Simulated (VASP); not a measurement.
A run of VASP 6.6.1:

The input INCAR:

```
ALGO = Normal
DIPOL = 0.5 0.5 0.343
EDIFF = 1E-6
ENCUT = 520
GGA = PS
GGA_COMPAT = F
IDIPOL = 3
ISIF = 2
ISMEAR = 0
LASPH = T
LCHARG = F
LDIPOL = T
LREAL = F
LWAVE = F
NBANDS = 28
NELM = 120
NELMDL = -8
PREC = Accurate
SIGMA = 0.01
```

File KPOINTS:

```
k-points
0
Gamma
  4 4 1
```

File POSCAR:

```
SnO
1.0
    3.7870113391      0.0000000000      0.0000000000
    0.0000000000      3.7588302967      0.0000000000
    0.0000000000      0.0000000000     27.7045215992
Sn O
2 2
Direct
    0.3000000000      0.0000000000      0.3851753447
    0.8000000000      0.5000000000      0.3006332852
    0.3000000000      0.5000000000      0.3426403352
   -0.2000000000      0.0000000000      0.3431682947
```

Potentials or basis: VASP PAW PBE potentials, release 64 (Sn_d, O).

The run is started by

```console
$ cat potpaw_PBE.64/Sn_d/POTCAR potpaw_PBE.64/O/POTCAR > POTCAR
$ mpirun -np 1 vasp_std > vasp.out
```

Hardware: 1 thread of Intel Xeon 8481C (shared host).

**Question.** How long does it take, and how much memory?

**Answer.** It took 3.6 min on 1 thread of Intel Xeon 8481C (shared host), peak memory 0.42 GiB. Counts: scf iterations 26, k points 9.
